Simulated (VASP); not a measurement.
## MnI3: single point with PBE+U

The system is MnI3.

```
Mn I
1.0
     5.74930    0.00000    0.00000
     0.00000    5.74930    0.00000
     0.00000    0.00000    5.74930
Mn I
1 3
Direct
  0.00000 0.00000 0.00000
  0.50000 0.00000 0.00000
  0.00000 0.00000 0.50000
  0.00000 0.50000 0.00000
```

```yaml
Program: VASP 6.6.1
Task: single point
Functional: PBE
Potentials_or_basis: VASP PAW PBE potentials, release 64 (Mn_pv, I)
Cutoff: 520 eV
k_mesh: 6 × 6 × 6
Occupations: gaussian, width 0.05 eV
Spin: collinear spin, ferromagnetic start
Starting_moments: "[5.04, 0.0, 0.0, 0.0] μB"
Hubbard_terms: Mn d U = 3.9 eV
Dipole_correction: no
Further_INCAR_settings: ALGO = Normal; EDIFF = 1e-06; NBANDS = 29
```

```json
{"Pressure": "-0.2 GPa", "Net moment": "4.20 μB per cell", "Site moments": "Mn +4.53; I -0.14 μB", "Valence electrons inside the program's atomic spheres": "Mn 11.22; I 4.27"}
```

Levels at points of the mesh, in eV from the Fermi level:
Spin up:
| k point | band 16 | band 17 | band 18 | band 19 | band 20 | band 21 | band 22 | band 23 |
| --- | --- | --- | --- | --- | --- | --- | --- | --- |
| (0.00, 0.00, 0.00) | -0.60 | -0.60 | -0.29 | -0.29 | -0.29 | 0.90 | 4.97 | 6.61 |
| (0.50, 0.00, 0.00) | -0.84 | -0.84 | -0.77 | -0.41 | -0.41 | 3.79 | 5.80 | 6.28 |
| (0.50, 0.50, 0.00) | -1.09 | -0.82 | -0.82 | 0.25 | 0.30 | 5.35 | 5.35 | 5.53 |
| (0.50, 0.50, 0.50) | 0.25 | 0.25 | 0.25 | 0.31 | 0.31 | 4.64 | 4.64 | 4.64 |
Spin down:
| k point | band 13 | band 14 | band 15 | band 16 | band 17 | band 18 |
| --- | --- | --- | --- | --- | --- | --- |
| (0.00, 0.00, 0.00) | -0.42 | -0.42 | -0.42 | 2.22 | 2.56 | 2.56 |
| (0.50, 0.00, 0.00) | -0.90 | -0.54 | -0.54 | 2.58 | 2.60 | 2.78 |
| (0.50, 0.50, 0.00) | -1.20 | -1.20 | 0.10 | 2.72 | 3.20 | 3.20 |
| (0.50, 0.50, 0.50) | 0.11 | 0.11 | 0.11 | 3.38 | 3.38 | 3.38 |

Eigenvalues of the final occupation matrices:
| site | spin | trace | eigenvalues |
| --- | --- | --- | --- |
| site 1 d | 1 | 4.66 | 0.92 0.92 0.94 0.94 0.94 |
| site 1 d | 2 | 0.21 | 0.02 0.02 0.02 0.07 0.07 |

Wall time 2.9 min on 1 thread of Intel(R) Xeon(R) 6975P-C (Granite Rapids) (shared host), peak memory 0.48 GiB.

Caveat: spin-orbit coupling is left out, which moves the levels of the heavy elements. The state reached can hang on the start; a lower one may exist.
